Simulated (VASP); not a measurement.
# CsCl (Fm-3m) in VASP: further runs

CsCl is run at these levels: PBE; tasks: single point.

Program: VASP 6.6.1. These are calculated values, not measurements. Logs are shortened: lines on timing, memory, paths and dates and some standing lists are left out, and cuts for length are marked.

## Step 1: The cell of the first run

The structure is cubic, space group Fm-3m (No. 225). The conventional cell has a = 6.461 Å, b = 6.461 Å, c = 6.461 Å, α = 90.00°, β = 90.00°, γ = 90.00°. Cs (site symmetry m-3m) has 6 Cl at 3.23 Å within 4.2 Å. Cl (site symmetry m-3m) has 6 Cs at 3.23 Å within 4.2 Å.

## Step 2: Single point, PBE (Na replaced by Cs, lengths x 1.175, strained)

Contents of INCAR:

```
SYSTEM = CsCl
ALGO = Normal
EDIFF = 1E-6
ENCUT = 500
GGA = PE
GGA_COMPAT = .FALSE.
ISIF = 2
ISMEAR = 0
LASPH = .TRUE.
LCHARG = .FALSE.
LREAL = .FALSE.
LWAVE = .FALSE.
NBANDS = 15
NELM = 120
PREC = Accurate
SIGMA = 0.1
```

Contents of KPOINTS:

```
k-points
0
G
  6 6 6
  0 0 0
```

Contents of POSCAR:

```
CsCl
1.0
    0.0000000000      3.2305534251      3.2305534251
    3.2305534251      0.0000000000      3.2305534251
    3.2305534251      3.2305534251      0.0000000000
Cs Cl
1 1
Direct
    0.0000000000      0.0000000000      0.0000000000
    0.5000000000      0.5000000000      0.5000000000
```

Potentials or basis: VASP PAW PBE potentials, release 64 (Cs_sv, Cl).

Started as:

```bash
> cat potpaw_PBE.64/Cs_sv/POTCAR potpaw_PBE.64/Cl/POTCAR > POTCAR
> mpirun -np 1 vasp_std > vasp.out
```

OUTCAR:

```text
SYSTEM = CsCl
   EDIFF = 1E-6
   ENCUT = 500
   GGA = PE
   ISIF = 2
   ISMEAR = 0
   LASPH = .TRUE.
   LREAL = .FALSE.
   NELM = 120
   PREC = Accurate

 ion  position               nearest neighbor table
   1  0.000  0.000  0.000-
   2  0.500  0.500  0.500-

  LATTYP: Found a face centered cubic cell.
 ALAT       =     6.4611068502

  Lattice vectors:

 A1 = (   0.0000000000,   3.2305534251,   3.2305534251)
 A2 = (   3.2305534251,   0.0000000000,   3.2305534251)
 A3 = (   3.2305534251,   3.2305534251,   0.0000000000)

Analysis of symmetry for initial positions (statically):
=====================================================================
 Subroutine PRICEL returns:
 Original cell was already a primitive cell.

 Routine SETGRP: Setting up the symmetry group for a
 face centered cubic supercell.

 Subroutine GETGRP returns: Found 48 space group operations
 (whereof 48 operations were pure point group operations)
 out of a pool of 48 trial point group operations.

The static configuration has the point symmetry O_h .

Analysis of symmetry for dynamics (positions and initial velocities):
=====================================================================
 Subroutine PRICEL returns:
 Original cell was already a primitive cell.

 Routine SETGRP: Setting up the symmetry group for a
 face centered cubic supercell.

 Subroutine GETGRP returns: Found 48 space group operations
 (whereof 48 operations were pure point group operations)
 out of a pool of 48 trial point group operations.

The dynamic configuration has the point symmetry O_h .

 Subroutine INISYM returns: Found 48 space group operations
 (whereof 48 operations are pure point group operations),
 and found     1 'primitive' translations

----------------------------------------------------------------------------------------

                                     Primitive cell

  volume of cell :      67.4312

  direct lattice vectors                    reciprocal lattice vectors
     0.000000000  3.230553425  3.230553425    -0.154772243  0.154772243  0.154772243
     3.230553425  0.000000000  3.230553425     0.154772243 -0.154772243  0.154772243
     3.230553425  3.230553425  0.000000000     0.154772243  0.154772243 -0.154772243

  length of vectors
     4.568692468  4.568692468  4.568692468     0.268073389  0.268073389  0.268073389

  position of ions in fractional coordinates (direct lattice)
     0.000000000  0.000000000  0.000000000
     0.500000000  0.500000000  0.500000000

  ion indices of the primitive-cell ions
   primitive index   ion index
                 1           1
                 2           2

----------------------------------------------------------------------------------------

 KPOINTS: k-points

Automatic generation of k-mesh.
 Grid dimensions read from file:
 generate k-points for:    6    6    6

 Generating k-lattice:

  Cartesian coordinates                     Fractional coordinates (reciprocal lattice)
    -0.025795374  0.025795374  0.025795374     0.166666667  0.000000000  0.000000000
     0.025795374 -0.025795374  0.025795374     0.000000000  0.166666667  0.000000000
     0.025795374  0.025795374 -0.025795374     0.000000000  0.000000000  0.166666667

  Length of vectors
     0.044678898  0.044678898  0.044678898

  Shift w.r.t. Gamma in fractional coordinates (k-lattice)
     0.000000000  0.000000000  0.000000000

 Subroutine IBZKPT returns following result:
 ===========================================

 Found     16 irreducible k-points:

 Following reciprocal coordinates:
            Coordinates               Weight
  0.000000  0.000000  0.000000      1.000000
  0.166667  0.000000  0.000000      8.000000
  0.333333  0.000000  0.000000      8.000000
  0.500000  0.000000  0.000000      4.000000
  0.166667  0.166667  0.000000      6.000000
  0.333333  0.166667  0.000000     24.000000
[... 8 lines left out ...]
 -0.333333  0.333333  0.166667     24.000000
 -0.333333  0.500000  0.166667     12.000000
   k-points           NKPTS =     16   k-points in BZ     NKDIM =     16   number of bands    NBANDS=     15
   number of dos      NEDOS =    301   number of ions     NIONS =      2
   total plane-waves  NPLWV =  46656
   dimension x,y,z NGX =    36 NGY =   36 NGZ =   36
   dimension x,y,z NGXF=    72 NGYF=   72 NGZF=   72
   ions per type =               1   1
   NGX,Y,Z   is equivalent  to a cutoff of  13.10, 13.10, 13.10 a.u.
   NGXF,Y,Z  is equivalent  to a cutoff of  26.20, 26.20, 26.20 a.u.
 SYSTEM =  CsCl
   PREC   = accura    normal or accurate (medium, high low for compatibility)
   ISTART =      0    job   : 0-new  1-cont  2-samecut
   ICHARG =      2    charge: 1-file 2-atom 10-const
   ISPIN  =      1    spin polarized calculation?
   LNONCOLLINEAR =      F non collinear calculations
   LSORBIT =      F    spin-orbit coupling
   LASPH  =      T    aspherical Exc in radial PAW
   ENCUT  =  500.0 eV  36.75 Ry    6.06 a.u.   8.33  8.33  8.33*2*pi/ulx,y,z
   NELM   =    120;   NELMIN=  2; NELMDL= -5     # of ELM steps
   EDIFF  = 0.1E-05   stopping-criterion for ELM
   LREAL  =      F    real-space projection
   EDIFFG = 0.1E-04   stopping-criterion for IOM
   NSW    =      0    number of steps for IOM
   IBRION =     -1    ionic relax: 0-MD 1-quasi-New 2-CG
   NFREE  =      0    steps in history (QN), initial steepest desc. (CG)
   ISIF   =      2    stress and relaxation
   ISYM   =      2    0-nonsym 1-usesym 2-fastsym
   POTIM  = 0.5000    time-step for ionic-motion
   TEBEG  =    0.0;   TEEND  =   0.0 temperature during run
   PSTRESS=    0.0 pullay stress
   NELECT =      16.0000    total number of electrons
   NUPDOWN=      -1.0000    fix difference up-down
   EMIN   =  10.00;   EMAX   =-10.00  energy-range for DOS
   EFERMI =   0.00;   METHOD = LEGACY
   ISMEAR =     0;   SIGMA  =   0.10  broadening in eV -4-tet -1-fermi 0-gaus
   EFERMI_NEDOS =   21; number of points for ismear=-14 and -15
   IALGO  =     38    algorithm
   IMIX   =      4    mixing-type and parameters
     AMIX     =   0.40;   BMIX     =  1.00
     AMIX_MAG =   1.60;   BMIX_MAG =  1.00
  volume/ion in A,a.u.               =      33.72       227.52
  Fermi-wavevector in a.u.,A,eV,Ry     =   1.013510  1.915256 13.975930  1.027202
  Thomas-Fermi vector in A             =   2.146683
   LORBIT       =      0    0 simple, 1 ext, 2 COOP (PROOUT), +10 PAW based schemes
   GGA     = PE    functional components
   LHFCALC =     F    Hartree Fock is set to
   AEXX    =    0.0000 exact exchange contribution
   IVDW    =     0    specifies the selected vdW correction
   LEPSILON=     F    determine dielectric tensor
   LRPA    =     F    only Hartree local field effects (RPA)
 non-spin polarized calculation
 Gauss-broadening in eV      SIGMA  =   0.10
  energy-cutoff  :      500.00
  volume of cell :       67.43
 maximum number of plane-waves:      1735
 NGX is ok and might be reduce to    36
   NGX = 17   NGY = 17   NGZ = 17

 number of electron      16.0000000 magnetization

 Free energy of the ion-electron system (eV)
  ---------------------------------------------------
  ext. energy  EPLUGINS =         0.00000000
  ---------------------------------------------------
  free energy    TOTEN  =        -6.29073237 eV

  energy without entropy =       -6.29073237  energy(sigma->0) =       -6.29073237

 E-fermi :   0.3974     XC(G=0):  -8.2582

 val. band max:       -0.1096871182   @ k =   0.5000   0.5000   0.0000
 cond. band min:       4.7812612268   @ k =   0.5000   0.5000   0.0000
 fundamental gap:      4.8909483450
 Fermi energy:         0.3973544579

 k-point     1 :       0.0000    0.0000    0.0000
  band No.  band energies     occupation
      1     -18.9676      2.00000
      2     -12.5038      2.00000
      3      -5.6173      2.00000
      4      -5.6173      2.00000
      5      -5.6173      2.00000
      6      -0.4598      2.00000
      7      -0.4598      2.00000
      8      -0.4598      2.00000
      9       5.3169      0.00000
     10       6.6566      0.00000
     11       6.6566      0.00000
     12       6.6566      0.00000
     13       7.7727      0.00000
     14       7.7727      0.00000
     15      10.8932      0.00000

 k-point     2 :       0.1667    0.0000    0.0000
  band No.  band energies     occupation
      1     -18.9386      2.00000
      2     -12.5599      2.00000
      3      -5.6446      2.00000
      4      -5.6159      2.00000
      5      -5.6159      2.00000
      6      -0.7493      2.00000
      7      -0.6429      2.00000
      8      -0.6429      2.00000
      9       6.0504      0.00000
     10       6.5818      0.00000
     11       7.0505      0.00000
     12       7.0505      0.00000
     13       8.3619      0.00000
     14       8.3619      0.00000
     15      12.0408      0.00000

 k-point     3 :       0.3333    0.0000    0.0000
  band No.  band energies     occupation
      1     -18.8790      2.00000
      2     -12.6733      2.00000
      3      -5.6990      2.00000
      4      -5.6113      2.00000
      5      -5.6113      2.00000
      6      -1.2241      2.00000
      7      -0.9757      2.00000
      8      -0.9757      2.00000
      9       6.7755      0.00000
     10       7.6187      0.00000
     11       8.1312      0.00000
     12       8.1312      0.00000
     13       9.8229      0.00000
     14       9.8229      0.00000
     15      12.9499      0.00000
[... 199 lines left out ...]
 k-point    15 :      -0.3333    0.3333    0.1667
  band No.  band energies     occupation
      1     -18.8276      2.00000
      2     -12.6631      2.00000
      3      -6.1508      2.00000
      4      -6.1385      2.00000
      5      -5.6134      2.00000
      6      -1.1602      2.00000
      7      -0.4811      2.00000
      8      -0.4481      2.00000
      9       6.8098      0.00000
     10       6.9158      0.00000
     11       8.8923      0.00000
     12       9.8159      0.00000
     13      10.5029      0.00000
     14      11.2011      0.00000
     15      11.8387      0.00000

 k-point    16 :      -0.3333    0.5000    0.1667
  band No.  band energies     occupation
      1     -18.8216      2.00000
      2     -12.6262      2.00000
      3      -6.4201      2.00000
      4      -6.1458      2.00000
      5      -5.7106      2.00000
      6      -0.9197      2.00000
      7      -0.2685      2.00000
      8      -0.1772      2.00000
      9       5.6657      0.00000
     10       7.8872      0.00000
     11       8.4544      0.00000
     12       9.9200      0.00000
     13      10.5263      0.00000
     14      10.9977      0.00000
     15      12.3639      0.00000

------------------------ aborting loop because EDIFF is reached ----------------------------------------

  FORCE on cell =-STRESS in cart. coord.  units (eV):
  Direction    XX          YY          ZZ          XY          YZ          ZX
  --------------------------------------------------------------------------------------
  -------------------------------------------------------------------------------------
  Total        2.8677437      2.8677437      2.8677437      0.0000000     -0.0000000      0.0000000
  in kB       68.1381191     68.1381191     68.1381191      0.0000000     -0.0000000      0.0000000
  external PRESSURE =      68.1381191 kB  Pullay stress =       0.0000000 kB

 VOLUME and BASIS-vectors are now :
 -----------------------------------------------------------------------------
  energy-cutoff  :      500.00
  volume of cell :       67.43
      direct lattice vectors                 reciprocal lattice vectors
     0.000000000  3.230553425  3.230553425    -0.154772243  0.154772243  0.154772243
     3.230553425  0.000000000  3.230553425     0.154772243 -0.154772243  0.154772243
     3.230553425  3.230553425  0.000000000     0.154772243  0.154772243 -0.154772243

 POSITION                                       TOTAL-FORCE (eV/Angst)
 -----------------------------------------------------------------------------------
      0.00000      0.00000      0.00000         0.000000      0.000000      0.000000
      3.23055      3.23055      3.23055        -0.000000     -0.000000     -0.000000
 -----------------------------------------------------------------------------------
    total drift:                                0.000000      0.000000      0.000000

  FREE ENERGIE OF THE ION-ELECTRON SYSTEM (eV)
  ---------------------------------------------------
  free  energy   TOTEN  =        -6.2907323707 eV

  energy  without entropy=       -6.2907323707  energy(sigma->0) =       -6.29073237
```

Run time: 16 s. Hardware: 1 thread of Intel Xeon Platinum 8488C (Sapphire Rapids), shared host; peak memory 0.2 GiB.

What came out:

```yaml
Free_energy: -6.2907 eV
Pressure: 6.8 GPa
Band_gap_on_the_k_mesh: 4.89 eV
```

Caveat: the cell differs from its parent crystal (Na replaced by Cs, lengths x 1.175, strained); the cell stands under pressure; spin-orbit coupling is left out, which moves the levels of the heavy elements.

[end of part 1 of 2]
